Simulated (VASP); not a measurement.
# GeSe5 (P-62m) in VASP: single point with PBE

Aim: the single point of GeSe5 with PBE.

All numbers are computed with VASP 6.6.1; they aren't measurements. Logs are shortened: lines on timing, memory, paths and dates and some standing lists are left out, and cuts for length are marked.

### Step 1. The cell of the first run

It takes space group P-62m (No. 189, hexagonal). The conventional cell has a = 6.210 Å, b = 6.210 Å, c = 3.897 Å, α = 90.00°, β = 90.00°, γ = 120.00°. Ge (site symmetry -62m) has 12 Se at 2.81 to 3.59 Å within 3.7 Å. Se (site symmetry m2m) has 2 Ge at 2.81 Å and 10 Se at 2.86 to 3.63 Å within 3.7 Å. Se (site symmetry -6) has 11 Se at 2.86 to 3.90 Å and 3 Ge at 3.59 Å within 3.9 Å.

The cell was generated, and may not be a known phase.

### Step 2. Single point, PBE

Contents of INCAR:

```
PREC = Accurate
ENCUT = 500
EDIFF = 1E-6
ISMEAR = 0
SIGMA = 0.2
LREAL = F
LASPH = T
NELM = 120
ALGO = Normal
ISIF = 2
LWAVE = F
LCHARG = T
GGA = PE
LELF = T
LVHAR = T
NBANDS = 31
GGA_COMPAT = F
```

Contents of KPOINTS:

```
Automatic mesh
0
Gamma
  3 3 3
```

Contents of POSCAR:

```
GeSe5
1.0
    6.2103908738     -0.0000000028      0.0000000000
   -3.1051954345      5.3783562655      0.0000000000
    0.0000000000      0.0000000000      3.8965775046
Ge Se
1 5
Direct
    0.0000000000      0.0000000000      0.5000000000
    0.0000000000      0.3258951305      0.0000000000
    0.6741048695      0.6741048695      0.0000000000
    0.3258951305      0.0000000000      0.0000000000
    0.6666666667      0.3333333333      0.5000000000
    0.3333333333      0.6666666667      0.5000000000
```

Potentials or basis: VASP PAW PBE potentials, release 64 (Ge_d, Se).

The run is started by

```bash
cat potpaw_PBE.64/Ge_d/POTCAR potpaw_PBE.64/Se/POTCAR > POTCAR
mpirun -np 1 vasp_std > vasp.out
```

OUTCAR:

```text
PREC = Accurate
   ENCUT = 500
   EDIFF = 1E-6
   ISMEAR = 0
   LREAL = F
   LASPH = T
   NELM = 120
   ISIF = 2
   GGA = PE

 ion  position               nearest neighbor table
   1  0.000  0.000  0.500-   3 2.81   3 2.81   2 2.81   2 2.81   4 2.81   4 2.81
   2  0.000  0.326  0.000-   1 2.81   1 2.81
   3  0.674  0.674  0.000-   1 2.81   1 2.81
   4  0.326  0.000  0.000-   1 2.81   1 2.81
   5  0.667  0.333  0.500-
   6  0.333  0.667  0.500-

  LATTYP: Found a hexagonal cell.
 ALAT       =     6.2103908738
 C/A-ratio  =     0.6274287052

  Lattice vectors:

 A1 = (   6.2103908738,  -0.0000000028,   0.0000000000)
 A2 = (  -3.1051954345,   5.3783562655,   0.0000000000)
 A3 = (   0.0000000000,   0.0000000000,   3.8965775046)

Analysis of symmetry for initial positions (statically):
=====================================================================
 Subroutine PRICEL returns:
 Original cell was already a primitive cell.

 Routine SETGRP: Setting up the symmetry group for a
 hexagonal supercell.

 Subroutine GETGRP returns: Found 12 space group operations
 (whereof 12 operations were pure point group operations)
 out of a pool of 24 trial point group operations.

The static configuration has the point symmetry D_3h.

Analysis of symmetry for dynamics (positions and initial velocities):
=====================================================================
 Subroutine PRICEL returns:
 Original cell was already a primitive cell.

 Routine SETGRP: Setting up the symmetry group for a
 hexagonal supercell.

 Subroutine GETGRP returns: Found 12 space group operations
 (whereof 12 operations were pure point group operations)
 out of a pool of 24 trial point group operations.

The dynamic configuration has the point symmetry D_3h.

 Subroutine INISYM returns: Found 12 space group operations
 (whereof 12 operations are pure point group operations),
 and found     1 'primitive' translations

----------------------------------------------------------------------------------------

                                     Primitive cell

  volume of cell :     130.1523

  direct lattice vectors                    reciprocal lattice vectors
     6.210390874 -0.000000003  0.000000000     0.161020461  0.092965206  0.000000000
    -3.105195435  5.378356265  0.000000000     0.000000000  0.185930413  0.000000000
     0.000000000  0.000000000  3.896577505     0.000000000  0.000000000  0.256635470

  length of vectors
     6.210390874  6.210390874  3.896577505     0.185930413  0.185930413  0.256635470

  position of ions in fractional coordinates (direct lattice)
     0.000000000  0.000000000  0.500000000
     0.000000000  0.325895131  0.000000000
     0.674104869  0.674104869  0.000000000
     0.325895131  1.000000000  0.000000000
     0.666666667  0.333333333  0.500000000
     0.333333333  0.666666667  0.500000000

  ion indices of the primitive-cell ions
   primitive index   ion index
                 1           1
                 2           2
                 3           3
                 4           4
                 5           5
                 6           6

----------------------------------------------------------------------------------------

 KPOINTS: Automatic mesh

Automatic generation of k-mesh.
 Grid dimensions read from file:
 generate k-points for:    3    3    3

 Generating k-lattice:

  Cartesian coordinates                     Fractional coordinates (reciprocal lattice)
     0.053673487  0.030988402  0.000000000     0.333333333  0.000000000  0.000000000
     0.000000000  0.061976804  0.000000000     0.000000000  0.333333333  0.000000000
     0.000000000  0.000000000  0.085545157     0.000000000  0.000000000  0.333333333

  Length of vectors
     0.061976804  0.061976804  0.085545157

  Shift w.r.t. Gamma in fractional coordinates (k-lattice)
     0.000000000  0.000000000  0.000000000

 Subroutine IBZKPT returns following result:
 ===========================================

 Found      6 irreducible k-points:

 Following reciprocal coordinates:
            Coordinates               Weight
  0.000000  0.000000  0.000000      1.000000
  0.333333 -0.000000  0.000000      6.000000
  0.333333  0.333333  0.000000      2.000000
  0.000000  0.000000  0.333333      2.000000
  0.333333 -0.000000  0.333333     12.000000
  0.333333  0.333333  0.333333      4.000000
   k-points           NKPTS =      6   k-points in BZ     NKDIM =      6   number of bands    NBANDS=     31
   number of dos      NEDOS =    301   number of ions     NIONS =      6
   total plane-waves  NPLWV =  64512
   dimension x,y,z NGX =    48 NGY =   48 NGZ =   28
   dimension x,y,z NGXF=    96 NGYF=   96 NGZF=   56
   ions per type =               1   5
   NGX,Y,Z   is equivalent  to a cutoff of  12.85, 12.85, 11.95 a.u.
   NGXF,Y,Z  is equivalent  to a cutoff of  25.70, 25.70, 23.89 a.u.
 SYSTEM =  unknown system
   PREC   = accura    normal or accurate (medium, high low for compatibility)
   ISTART =      0    job   : 0-new  1-cont  2-samecut
   ICHARG =      2    charge: 1-file 2-atom 10-const
   ISPIN  =      1    spin polarized calculation?
   LNONCOLLINEAR =      F non collinear calculations
   LSORBIT =      F    spin-orbit coupling
   LASPH  =      T    aspherical Exc in radial PAW
   ENCUT  =  500.0 eV  36.75 Ry    6.06 a.u.  11.32 11.32  7.10*2*pi/ulx,y,z
   NELM   =    120;   NELMIN=  2; NELMDL= -5     # of ELM steps
   EDIFF  = 0.1E-05   stopping-criterion for ELM
   LREAL  =      F    real-space projection
   EDIFFG = 0.1E-04   stopping-criterion for IOM
   NSW    =      0    number of steps for IOM
   IBRION =     -1    ionic relax: 0-MD 1-quasi-New 2-CG
   NFREE  =      0    steps in history (QN), initial steepest desc. (CG)
   ISIF   =      2    stress and relaxation
   ISYM   =      2    0-nonsym 1-usesym 2-fastsym
   POTIM  = 0.5000    time-step for ionic-motion
   TEBEG  =    0.0;   TEEND  =   0.0 temperature during run
   PSTRESS=    0.0 pullay stress
   NELECT =      44.0000    total number of electrons
   NUPDOWN=      -1.0000    fix difference up-down
   EMIN   =  10.00;   EMAX   =-10.00  energy-range for DOS
   EFERMI =   0.00;   METHOD = LEGACY
   ISMEAR =     0;   SIGMA  =   0.20  broadening in eV -4-tet -1-fermi 0-gaus
   EFERMI_NEDOS =   21; number of points for ismear=-14 and -15
   IALGO  =     38    algorithm
   IMIX   =      4    mixing-type and parameters
     AMIX     =   0.40;   BMIX     =  1.00
     AMIX_MAG =   1.60;   BMIX_MAG =  1.00
  volume/ion in A,a.u.               =      21.69       146.39
  Fermi-wavevector in a.u.,A,eV,Ry     =   1.140447  2.155132 17.696001  1.300619
  Thomas-Fermi vector in A             =   2.277149
   LORBIT       =      0    0 simple, 1 ext, 2 COOP (PROOUT), +10 PAW based schemes
   GGA     = PE    functional components
   LHFCALC =     F    Hartree Fock is set to
   AEXX    =    0.0000 exact exchange contribution
   IVDW    =     0    specifies the selected vdW correction
   LEPSILON=     F    determine dielectric tensor
   LRPA    =     F    only Hartree local field effects (RPA)
 non-spin polarized calculation
 Gauss-broadening in eV      SIGMA  =   0.20
  energy-cutoff  :      500.00
  volume of cell :      130.15
 maximum number of plane-waves:      3324
 NGX is ok and might be reduce to    48
   NGX = 23   NGY = 23   NGZ = 15

 number of electron      43.9999993 magnetization

 Free energy of the ion-electron system (eV)
  ---------------------------------------------------
  ext. energy  EPLUGINS =         0.00000000
  ---------------------------------------------------
  free energy    TOTEN  =       -20.06576023 eV

  energy without entropy =      -19.98686767  energy(sigma->0) =      -20.02631395

 E-fermi :   5.0146     XC(G=0): -10.2258

 val. band max:        4.9455707464   @ k =   0.3333   0.3333   0.0000
 cond. band min:       5.1005197344   @ k =   0.3333   0.3333   0.0000
 fundamental gap:      0.1549489880
 Fermi energy:         5.0145895045

 k-point     1 :       0.0000    0.0000    0.0000
  band No.  band energies     occupation
      1     -19.9650      2.00000
      2     -19.9650      2.00000
      3     -19.9598      2.00000
      4     -19.9598      2.00000
      5     -19.9578      2.00000
      6     -10.7409      2.00000
[... 23 lines left out ...]
     30      10.0195      0.00000
     31      11.8332      0.00000

 k-point     2 :       0.3333   -0.0000    0.0000
  band No.  band energies     occupation
      1     -19.9650      2.00000
      2     -19.9650      2.00000
      3     -19.9598      2.00000
      4     -19.9598      2.00000
      5     -19.9578      2.00000
      6     -10.3580      2.00000
[... 23 lines left out ...]
     30       9.8639      0.00000
     31      11.1142      0.00000

 k-point     3 :       0.3333    0.3333    0.0000
  band No.  band energies     occupation
      1     -19.9650      2.00000
      2     -19.9650      2.00000
      3     -19.9598      2.00000
      4     -19.9598      2.00000
      5     -19.9578      2.00000
      6      -9.7853      2.00000
[... 23 lines left out ...]
     30       9.9724      0.00000
     31      10.1491      0.00000

 k-point     4 :       0.0000    0.0000    0.3333
  band No.  band energies     occupation
      1     -19.9646      2.00000
      2     -19.9646      2.00000
      3     -19.9628      2.00000
      4     -19.9628      2.00000
      5     -19.9519      2.00000
      6      -9.8548      2.00000
[... 23 lines left out ...]
     30      12.1650      0.00000
     31      13.1358      0.00000

 k-point     5 :       0.3333   -0.0000    0.3333
  band No.  band energies     occupation
      1     -19.9646      2.00000
      2     -19.9646      2.00000
      3     -19.9629      2.00000
      4     -19.9628      2.00000
      5     -19.9519      2.00000
      6      -9.5067      2.00000
[... 23 lines left out ...]
     30      12.3582      0.00000
     31      12.6665      0.00000

 k-point     6 :       0.3333    0.3333    0.3333
  band No.  band energies     occupation
      1     -19.9646      2.00000
      2     -19.9646      2.00000
      3     -19.9629      2.00000
      4     -19.9629      2.00000
      5     -19.9519      2.00000
      6      -9.0002      2.00000
[... 23 lines left out ...]
     30      11.7739      0.00000
     31      11.7744      0.00000

------------------------ aborting loop because EDIFF is reached ----------------------------------------

  FORCE on cell =-STRESS in cart. coord.  units (eV):
  Direction    XX          YY          ZZ          XY          YZ          ZX
  --------------------------------------------------------------------------------------
  -------------------------------------------------------------------------------------
  Total        0.2394683      0.2394683      0.1640027     -0.0000000      0.0000000      0.0000000
  in kB        2.9478601      2.9478601      2.0188763     -0.0000000      0.0000000      0.0000000
  external PRESSURE =       2.6381988 kB  Pullay stress =       0.0000000 kB

 VOLUME and BASIS-vectors are now :
 -----------------------------------------------------------------------------
  energy-cutoff  :      500.00
  volume of cell :      130.15
      direct lattice vectors                 reciprocal lattice vectors
     6.210390874 -0.000000003  0.000000000     0.161020461  0.092965206  0.000000000
    -3.105195435  5.378356265  0.000000000     0.000000000  0.185930413  0.000000000
     0.000000000  0.000000000  3.896577505     0.000000000  0.000000000  0.256635470

 POSITION                                       TOTAL-FORCE (eV/Angst)
 -----------------------------------------------------------------------------------
      0.00000      0.00000      1.94829         0.000000     -0.000000      0.000000
     -1.01197      1.75278      0.00000         0.003416     -0.005917      0.000000
      2.09323      3.62558      0.00000         0.003416      0.005917      0.000000
      2.02394     -0.00000      0.00000        -0.006832      0.000000     -0.000000
      3.10520      1.79279      1.94829         0.000000     -0.000000      0.000000
      0.00000      3.58557      1.94829         0.000000     -0.000000      0.000000
 -----------------------------------------------------------------------------------
    total drift:                                0.000000      0.000001      0.000000

  FREE ENERGIE OF THE ION-ELECTRON SYSTEM (eV)
  ---------------------------------------------------
  free  energy   TOTEN  =       -20.0657602303 eV

  energy  without entropy=      -19.9868676663  energy(sigma->0) =      -20.02631395
```

Run time: 24 s. Hardware: 1 thread of Intel Xeon 8481C, shared host; peak memory 0.24 GiB.

What came out:

* Free energy: -20.0658 eV
* Pressure: 0.3 GPa
* Largest force: 0.007 eV/Å
* Band gap on the k mesh: zero (bands 22 and 23 overlap by 0.47 eV)

Forces in eV/Å, atoms in the order of the input:
```
Ge   0.000  0.000  0.000
Se   0.003 -0.006  0.000
Se   0.003  0.006  0.000
Se  -0.007  0.000  0.000
Se   0.000  0.000  0.000
Se   0.000  0.000  0.000
```

Levels at points of the mesh, in eV from the Fermi level:
```tsv
k point	band 19	band 20	band 21	band 22	band 23	band 24	band 25	band 26
(0.00, 0.00, 0.00)	-1.72	-1.55	-0.81	-0.81	-0.54	-0.10	0.94	0.94
```

Caveat: the k points lie up to 0.54 Å⁻¹ apart.

The gap in the log of VASP goes by the Fermi energy; the results here count the filled bands.